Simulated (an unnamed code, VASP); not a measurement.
# NbH2 in VASP and in the unnamed code

File POSCAR:

```
NbH2
1.0
    2.3416051753      2.3416051753      0.0000000000
   -2.3416051753      2.3416051753      0.0000000000
    0.0000000000      0.0000000000      4.6832103506
Nb H
2 4
Direct
    0.0000000000      0.0000000000      0.0000000000
    0.5000000000      0.5000000000      0.5000000000
    0.0000000000      0.5000000000      0.7500000000
    0.5000000000      0.0000000000      0.7500000000
    0.5000000000      0.0000000000      0.2500000000
    0.0000000000      0.5000000000      0.2500000000
```

Contents of INCAR.step1:

```
SYSTEM = NbH2
PREC     = Accurate       ! precision mode
ENCUT    = 520            ! plane-wave cutoff, eV
ISMEAR   = 0              ! smearing method
SIGMA    = 0.1            ! smearing width, eV
LREAL    = .FALSE.        ! projectors in reciprocal space
LASPH    = .TRUE.         ! aspherical terms in the spheres
NELM     = 80             ! most SCF steps
NBANDS   = 24             ! bands
GGA      = PE             ! functional
ALGO     = Normal         ! electronic algorithm
EDIFF    = 1E-4           ! SCF threshold, eV
LWAVE    = .TRUE.         ! write WAVECAR
LCHARG   = .FALSE.        ! write CHGCAR
```

File INCAR.step2:

```
SYSTEM = NbH2
PREC     = Accurate       ! precision mode
ENCUT    = 520            ! plane-wave cutoff, eV
EDIFF    = 1E-7           ! SCF threshold, eV
ISMEAR   = 0              ! smearing method
SIGMA    = 0.1            ! smearing width, eV
LREAL    = .FALSE.        ! projectors in reciprocal space
LASPH    = .TRUE.         ! aspherical terms in the spheres
NELM     = 80             ! most SCF steps
ALGO     = Normal         ! electronic algorithm
ISIF     = 2              ! what is computed and relaxed
LWAVE    = .FALSE.        ! write WAVECAR
LCHARG   = .TRUE.         ! write CHGCAR
METAGGA  = R2SCAN         ! meta-GGA
LMIXTAU  = .TRUE.       
LELF     = .TRUE.         ! ELF
LVHAR    = .TRUE.       
NBANDS   = 24             ! bands
ISTART   = 1
```

File KPOINTS:

```
regular mesh
0
G
  12 12 8
  0 0 0
```

Input for the unnamed code:

```yaml
crystal:
  lattice:
    - [2.3416051753, 2.3416051753, 0.0]
    - [-2.3416051753, 2.3416051753, 0.0]
    - [0.0, 0.0, 4.6832103506]
  atoms:
    - { symbol: Nb, position: [0.0, 0.0, 0.0] }
    - { symbol: Nb, position: [0.5, 0.5, 0.5] }
    - { symbol: H, position: [0.0, 0.5, 0.75] }
    - { symbol: H, position: [0.5, 0.0, 0.75] }
    - { symbol: H, position: [0.5, 0.0, 0.25] }
    - { symbol: H, position: [0.0, 0.5, 0.25] }
basis:
  ecutwfc: 500
kpoints:
  mp_grid: { grid: [12, 12, 8] }
hamiltonian:
  xc: r2scan
scf:
  occupations: { method: gaussian, width: 0.1 }
output:
  forces: true
  stress: true
  eigenvalues: true
```

Change from the starting cell: equal strain along all axes, cell held, atoms relaxed: +3.0 %.

Alike in both runs: task single point; functional r2SCAN; k mesh 12 × 12 × 8; occupations gaussian, width 0.1 eV; no spin polarisation.

```csv
,VASP,unnamed code
version,VASP 6.6.1,unnamed code
potentials or method,"VASP PAW PBE potentials, release 64 (Nb_sv, H)","scalar-relativistic, plane waves, PAW"
plane-wave cutoff (eV),520,500
valence electrons in the cell,30,30
```

|  | VASP | unnamed code | unnamed code less VASP |
| --- | --- | --- | --- |
| gap on the k mesh at the Fermi level (eV) | none | none | - |
| pressure (GPa) | -14.0 | -13.8 | +0.24 |

VASP's potentials were made for PBE, not for r2SCAN. A gap of «none» marks a metal or a gap that the smearing closes.

How long it took:

- unnamed code: 24 s of wall time on 1 thread of an Arm Neoverse V1, started by `dft run input.yaml --threads 1 --pin off --max-ram 2560MiB --backend cpu --events-out ev --progress --plain --runs-dir out`.

Each run was timed once on a shared host, so it is rough. A run may also have computed things that aren't shown. The unnamed code was a development build.
